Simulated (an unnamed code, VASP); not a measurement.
In2SbAs in VASP and in the unnamed code

```xyz
4
Lattice="4.5326 0.0000 0.0000 0.0000 4.5326 0.0000 0.0000 0.0000 6.4173" Properties=species:S:1:pos:R:3 pbc="T T T"
In    2.2663    0.0000    4.9186
In    0.0000    2.2663    1.4987
Sb    0.0000    0.0000    3.2087
As    2.2663    2.2663    0.0000
```

Alike in both runs: functional PBE; k mesh 10 × 10 × 8; occupations gaussian, width 0.1 eV; no spin polarisation.

The unnamed code relaxed the structure, and its values are those at the end. VASP's run is a single point on that final structure, the one shown.

|  | VASP | unnamed code |
| --- | --- | --- |
| version | VASP 6.6.1 | unnamed code |
| potentials or method | VASP PAW PBE potentials, release 64 (In_d, Sb, As) | scalar-relativistic, plane waves, PAW |
| plane-wave cutoff (eV) | 520 | 420 |
| valence electrons in the cell | 36 | 56 |

The unnamed code gave:

- gap on the k mesh at the Fermi level (eV): none
- pressure (GPa): 0.0
- rms of the force components (eV/Å): 0.000

Problem. Estimate VASP's values.

Solution. gap on the k mesh at the Fermi level (eV): none; pressure (GPa): 0.0; rms of the force components (eV/Å): 0.003.

A gap of «none» marks a metal or a gap that the smearing closes. VASP's potentials hold 36 valence electrons a cell and the unnamed code's 56, so a difference there can come from the potentials and not from the codes.

Spin-orbit coupling is off throughout.

How long it took:

|  | VASP | unnamed code |
| --- | --- | --- |
| wall time | not given | 118 s |
| run on | 1 core | 1 thread |
| processor | Intel Xeon Platinum 8259CL (Skylake/Cascade Lake) | Intel Xeon 6975P-C (Granite Rapids) |
| launch command | `mpirun -np 1 vasp_std > vasp.out` | `dft run input.yaml --threads 1 --pin off --max-ram 2560MiB --backend cpu --events-out ev --progress --plain --runs-dir out` |

Each run was timed once on a shared host, so it is rough. The unnamed code's time covers its whole relaxation, of 5 steps. The unnamed code was a development build. These times show the scale of the cost.
